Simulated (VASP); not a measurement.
# Rb3NaO2 (P4mm) in VASP: single point with PBE

Aim: the single point of Rb3NaO2 with PBE.

Everything below comes from runs of VASP 6.6.1. Logs are shortened: lines on timing, memory, paths and dates and some standing lists are left out, and cuts for length are marked.

## 1. The cell of the first run

It takes space group P4mm (No. 99, tetragonal). The conventional cell has a = 4.721 Å, b = 4.721 Å, c = 6.768 Å, α = 90.00°, β = 90.00°, γ = 90.00°. Rb (site symmetry 2mm) has 4 O at 2.79 to 2.90 Å and 6 Rb at 3.34 to 3.59 Å and 2 Na at 3.76 Å within 3.8 Å. Rb (site symmetry 4mm) has 5 O at 2.57 to 3.49 Å and 4 Na at 3.53 Å and 4 Rb at 3.59 Å within 3.6 Å. Na (site symmetry 4mm) has 1 O at 2.16 Å within 2.9 Å. Within 3.4 Å of O (site symmetry 4mm) lie 5 Rb at 2.57 to 2.79 Å. O (site symmetry 4mm) has 1 Na at 2.16 Å and 4 Rb at 2.90 Å within 2.9 Å.

The cell was generated, and may not be a known phase.

## 2. Single point, PBE

INCAR

```
SYSTEM = Rb3NaO2
  ALGO = Normal
  EDIFF = 1E-6
  ENCUT = 600
  GGA = PE
  GGA_COMPAT = .False.
  ISIF = 2
  ISMEAR = 0
  LASPH = .True.
  LCHARG = .True.
  LELF = .True.
  LREAL = .False.
  LVHAR = .True.
  LWAVE = .False.
  NBANDS = 32
  NELM = 120
  PREC = Accurate
  SIGMA = 0.15
```

KPOINTS

```
k-points
0
Gamma
  3 3 2
  0 0 0
```

POSCAR

```
Rb3NaO2
1.0
    4.7208752962      0.0000000000      0.0000000000
    0.0000000000      4.7208752962      0.0000000000
    0.0000000000      0.0000000000      6.7681766325
Rb Na O
3 1 2
Direct
    0.5000000000      0.0000000000      1.0010909851
    0.0000000000      0.5000000000      1.0010909851
    0.5000000000      0.5000000000      0.3999921729
    0.0000000000      0.0000000000      0.5681926072
    0.5000000000      0.5000000000      0.7800096607
    0.0000000000      0.0000000000      0.2496226290
```

Potentials or basis: VASP PAW PBE potentials, release 64 (Rb_sv, Na_pv, O).

Launch:

```
$ cat potpaw_PBE.64/Rb_sv/POTCAR potpaw_PBE.64/Na_pv/POTCAR potpaw_PBE.64/O/POTCAR > POTCAR
$ mpirun -np 1 vasp_std > vasp.out
```

OUTCAR:

```text
SYSTEM = Rb3NaO2
   EDIFF = 1E-6
   ENCUT = 600
   GGA = PE
   ISIF = 2
   ISMEAR = 0
   LASPH = .True.
   LREAL = .False.
   NELM = 120
   PREC = Accurate

 ion  position               nearest neighbor table
   1  0.500  0.000  0.001-   5 2.79   5 2.79   6 2.90   6 2.90   2 3.34   2 3.34   2 3.34   2 3.34
                             3 3.59   3 3.59   4 3.76   4 3.76   3 4.70   3 4.70
   2  0.000  0.500  0.001-   5 2.79   5 2.79   6 2.90   6 2.90   1 3.34   1 3.34   1 3.34   1 3.34
                             3 3.59   3 3.59   4 3.76   4 3.76   3 4.70   3 4.70
   3  0.500  0.500  0.400-   5 2.57   6 3.49   6 3.49   6 3.49   6 3.49   4 3.53   4 3.53   4 3.53
                             4 3.53   1 3.59   2 3.59   1 3.59   2 3.59   1 4.70   1 4.70   2 4.70
   4  0.000  0.000  0.568-   6 2.16   3 3.53   3 3.53   3 3.53   3 3.53   1 3.76   1 3.76   2 3.76
                             2 3.76
   5  0.500  0.500  0.780-   3 2.57   2 2.79   1 2.79   1 2.79   2 2.79
   6  0.000  0.000  0.250-   4 2.16   2 2.90   1 2.90   2 2.90   1 2.90   3 3.49   3 3.49   3 3.49
                             3 3.49

  LATTYP: Found a simple tetragonal cell.
 ALAT       =     4.7208752962
 C/A-ratio  =     1.4336698616

  Lattice vectors:

 A1 = (   4.7208752962,   0.0000000000,   0.0000000000)
 A2 = (   0.0000000000,   4.7208752962,   0.0000000000)
 A3 = (   0.0000000000,   0.0000000000,   6.7681766325)

Analysis of symmetry for initial positions (statically):
=====================================================================
 Subroutine PRICEL returns:
 Original cell was already a primitive cell.

 Routine SETGRP: Setting up the symmetry group for a
 simple tetragonal supercell.

 Subroutine GETGRP returns: Found  8 space group operations
 (whereof  8 operations were pure point group operations)
 out of a pool of 16 trial point group operations.

The static configuration has the point symmetry C_4v.

Analysis of symmetry for dynamics (positions and initial velocities):
=====================================================================
 Subroutine PRICEL returns:
 Original cell was already a primitive cell.

 Routine SETGRP: Setting up the symmetry group for a
 simple tetragonal supercell.

 Subroutine GETGRP returns: Found  8 space group operations
 (whereof  8 operations were pure point group operations)
 out of a pool of 16 trial point group operations.

The dynamic configuration has the point symmetry C_4v.

 Subroutine INISYM returns: Found  8 space group operations
 (whereof  8 operations are pure point group operations),
 and found     1 'primitive' translations

----------------------------------------------------------------------------------------

                                     Primitive cell

  volume of cell :     150.8401

  direct lattice vectors                    reciprocal lattice vectors
     4.720875296  0.000000000  0.000000000     0.211825125  0.000000000  0.000000000
     0.000000000  4.720875296  0.000000000     0.000000000  0.211825125  0.000000000
     0.000000000  0.000000000  6.768176633     0.000000000  0.000000000  0.147750281

  length of vectors
     4.720875296  4.720875296  6.768176633     0.211825125  0.211825125  0.147750281

  position of ions in fractional coordinates (direct lattice)
     0.500000000  0.000000000  0.001090985
     0.000000000  0.500000000  0.001090985
     0.500000000  0.500000000  0.399992173
     0.000000000  0.000000000  0.568192607
     0.500000000  0.500000000  0.780009661
     0.000000000  0.000000000  0.249622629

  ion indices of the primitive-cell ions
   primitive index   ion index
                 1           1
                 2           2
                 3           3
                 4           4
                 5           5
                 6           6

----------------------------------------------------------------------------------------

 KPOINTS: k-points

Automatic generation of k-mesh.
 Grid dimensions read from file:
 generate k-points for:    3    3    2

 Generating k-lattice:

  Cartesian coordinates                     Fractional coordinates (reciprocal lattice)
     0.070608375  0.000000000  0.000000000     0.333333333  0.000000000  0.000000000
     0.000000000  0.070608375  0.000000000     0.000000000  0.333333333  0.000000000
     0.000000000  0.000000000  0.073875141     0.000000000  0.000000000  0.500000000

  Length of vectors
     0.070608375  0.070608375  0.073875141

  Shift w.r.t. Gamma in fractional coordinates (k-lattice)
     0.000000000  0.000000000  0.000000000

 Subroutine IBZKPT returns following result:
 ===========================================

 Found      6 irreducible k-points:

 Following reciprocal coordinates:
            Coordinates               Weight
  0.000000  0.000000  0.000000      1.000000
  0.333333  0.000000  0.000000      4.000000
  0.333333  0.333333  0.000000      4.000000
  0.000000  0.000000  0.500000      1.000000
  0.333333  0.000000  0.500000      4.000000
  0.333333  0.333333  0.500000      4.000000
   k-points           NKPTS =      6   k-points in BZ     NKDIM =      6   number of bands    NBANDS=     32
   number of dos      NEDOS =    301   number of ions     NIONS =      6
   total plane-waves  NPLWV =  86400
   dimension x,y,z NGX =    40 NGY =   40 NGZ =   54
   dimension x,y,z NGXF=    80 NGYF=   80 NGZF=  108
   ions per type =               3   1   2
   NGX,Y,Z   is equivalent  to a cutoff of  14.09, 14.09, 13.26 a.u.
   NGXF,Y,Z  is equivalent  to a cutoff of  28.17, 28.17, 26.53 a.u.
 SYSTEM =  Rb3NaO2
   PREC   = accura    normal or accurate (medium, high low for compatibility)
   ISTART =      0    job   : 0-new  1-cont  2-samecut
   ICHARG =      2    charge: 1-file 2-atom 10-const
   ISPIN  =      1    spin polarized calculation?
   LNONCOLLINEAR =      F non collinear calculations
   LSORBIT =      F    spin-orbit coupling
   LASPH  =      T    aspherical Exc in radial PAW
   ENCUT  =  600.0 eV  44.10 Ry    6.64 a.u.   9.43  9.43 13.52*2*pi/ulx,y,z
   NELM   =    120;   NELMIN=  2; NELMDL= -5     # of ELM steps
   EDIFF  = 0.1E-05   stopping-criterion for ELM
   LREAL  =      F    real-space projection
   EDIFFG = 0.1E-04   stopping-criterion for IOM
   NSW    =      0    number of steps for IOM
   IBRION =     -1    ionic relax: 0-MD 1-quasi-New 2-CG
   NFREE  =      0    steps in history (QN), initial steepest desc. (CG)
   ISIF   =      2    stress and relaxation
   ISYM   =      2    0-nonsym 1-usesym 2-fastsym
   POTIM  = 0.5000    time-step for ionic-motion
   TEBEG  =    0.0;   TEEND  =   0.0 temperature during run
   PSTRESS=    0.0 pullay stress
   NELECT =      46.0000    total number of electrons
   NUPDOWN=      -1.0000    fix difference up-down
   EMIN   =  10.00;   EMAX   =-10.00  energy-range for DOS
   EFERMI =   0.00;   METHOD = LEGACY
   ISMEAR =     0;   SIGMA  =   0.15  broadening in eV -4-tet -1-fermi 0-gaus
   EFERMI_NEDOS =   21; number of points for ismear=-14 and -15
   IALGO  =     38    algorithm
   IMIX   =      4    mixing-type and parameters
     AMIX     =   0.40;   BMIX     =  1.00
     AMIX_MAG =   1.60;   BMIX_MAG =  1.00
  volume/ion in A,a.u.               =      25.14       169.65
  Fermi-wavevector in a.u.,A,eV,Ry     =   1.101933  2.082351 16.520961  1.214256
  Thomas-Fermi vector in A             =   2.238368
   LORBIT       =      0    0 simple, 1 ext, 2 COOP (PROOUT), +10 PAW based schemes
   GGA     = PE    functional components
   LHFCALC =     F    Hartree Fock is set to
   AEXX    =    0.0000 exact exchange contribution
   IVDW    =     0    specifies the selected vdW correction
   LEPSILON=     F    determine dielectric tensor
   LRPA    =     F    only Hartree local field effects (RPA)
 non-spin polarized calculation
 Gauss-broadening in eV      SIGMA  =   0.15
  energy-cutoff  :      600.00
  volume of cell :      150.84
 maximum number of plane-waves:      5069
 NGX is ok and might be reduce to    40

 number of electron      46.0000006 magnetization

 Free energy of the ion-electron system (eV)
  ---------------------------------------------------
  ext. energy  EPLUGINS =         0.00000000
  ---------------------------------------------------
  free energy    TOTEN  =       -18.99062802 eV

  energy without entropy =      -18.99062623  energy(sigma->0) =      -18.99062713

 E-fermi :   1.0285     XC(G=0):  -8.1054

 val. band max:        0.5461320949   @ k =   0.0000   0.0000   0.0000
 cond. band min:       1.4688529266   @ k =   0.0000   0.0000   0.0000
 fundamental gap:      0.9227208317
 Fermi energy:         1.0284545430

 k-point     1 :       0.0000    0.0000    0.0000
  band No.  band energies     occupation
      1     -26.0839      2.00000
      2     -25.7697      2.00000
      3     -25.4124      2.00000
      4     -23.4562      2.00000
      5     -23.4562      2.00000
      6     -23.3433      2.00000
[... 24 lines left out ...]
     31       6.7005      0.00000
     32       8.2525      0.00000

 k-point     2 :       0.3333    0.0000    0.0000
  band No.  band energies     occupation
      1     -26.0729      2.00000
      2     -25.6848      2.00000
      3     -25.5045      2.00000
      4     -23.4565      2.00000
      5     -23.4561      2.00000
      6     -23.3433      2.00000
[... 24 lines left out ...]
     31       7.3595      0.00000
     32       7.6772      0.00000

 k-point     3 :       0.3333    0.3333    0.0000
  band No.  band energies     occupation
      1     -26.0651      2.00000
      2     -25.6383      2.00000
      3     -25.5476      2.00000
      4     -23.4570      2.00000
      5     -23.4567      2.00000
      6     -23.3433      2.00000
[... 24 lines left out ...]
     31       7.2037      0.00000
     32       7.6210      0.00000

 k-point     4 :       0.0000    0.0000    0.5000
  band No.  band energies     occupation
      1     -26.0800      2.00000
      2     -25.7742      2.00000
      3     -25.4124      2.00000
      4     -23.4562      2.00000
      5     -23.4562      2.00000
      6     -23.3430      2.00000
[... 24 lines left out ...]
     31       6.9756      0.00000
     32       7.4924      0.00000

 k-point     5 :       0.3333    0.0000    0.5000
  band No.  band energies     occupation
      1     -26.0708      2.00000
      2     -25.6870      2.00000
      3     -25.5047      2.00000
      4     -23.4565      2.00000
      5     -23.4561      2.00000
      6     -23.3432      2.00000
[... 24 lines left out ...]
     31       6.7487      0.00000
     32       7.4353      0.00000

 k-point     6 :       0.3333    0.3333    0.5000
  band No.  band energies     occupation
      1     -26.0643      2.00000
      2     -25.6392      2.00000
      3     -25.5475      2.00000
      4     -23.4571      2.00000
      5     -23.4567      2.00000
      6     -23.3433      2.00000
[... 24 lines left out ...]
     31       6.7519      0.00000
     32       7.5950      0.00000

------------------------ aborting loop because EDIFF is reached ----------------------------------------

  FORCE on cell =-STRESS in cart. coord.  units (eV):
  Direction    XX          YY          ZZ          XY          YZ          ZX
  --------------------------------------------------------------------------------------
  -------------------------------------------------------------------------------------
  Total        0.5473351      0.5473351      0.1673436      0.0000000     -0.0000000      0.0000000
  in kB        5.8136272      5.8136272      1.7774723      0.0000000     -0.0000000      0.0000000
  external PRESSURE =       4.4682422 kB  Pullay stress =       0.0000000 kB

 VOLUME and BASIS-vectors are now :
 -----------------------------------------------------------------------------
  energy-cutoff  :      600.00
  volume of cell :      150.84
      direct lattice vectors                 reciprocal lattice vectors
     4.720875296  0.000000000  0.000000000     0.211825125  0.000000000  0.000000000
     0.000000000  4.720875296  0.000000000     0.000000000  0.211825125  0.000000000
     0.000000000  0.000000000  6.768176633     0.000000000  0.000000000  0.147750281

 POSITION                                       TOTAL-FORCE (eV/Angst)
 -----------------------------------------------------------------------------------
      2.36044      0.00000      0.00738        -0.000000     -0.000000     -0.001060
      0.00000      2.36044      0.00738        -0.000000     -0.000000     -0.001060
      2.36044      2.36044      2.70722        -0.000000     -0.000000     -0.007511
      0.00000      0.00000      3.84563        -0.000000     -0.000000      0.036337
      2.36044      2.36044      5.27924         0.000000      0.000000      0.006100
      0.00000      0.00000      1.68949        -0.000000     -0.000000     -0.032807
 -----------------------------------------------------------------------------------
    total drift:                                0.000000      0.000000      0.000531

  FREE ENERGIE OF THE ION-ELECTRON SYSTEM (eV)
  ---------------------------------------------------
  free  energy   TOTEN  =       -18.9906280172 eV

  energy  without entropy=      -18.9906262332  energy(sigma->0) =      -18.99062713
```

Run time: 55 s. Hardware: 1 thread of Intel Xeon 8481C, shared host; peak memory 0.28 GiB.

What came out:

* Free energy: -18.9906 eV
* Pressure: 0.4 GPa
* Largest force: 0.036 eV/Å
* Band gap on the k mesh: 0.92 eV

Forces in eV/Å, atoms in the order of the input:
```
Rb   0.000  0.000 -0.001
Rb   0.000  0.000 -0.001
Rb   0.000  0.000 -0.008
Na   0.000  0.000  0.036
O    0.000  0.000  0.006
O    0.000  0.000 -0.033
```

Caveat: the k points lie up to 0.46 Å⁻¹ apart.
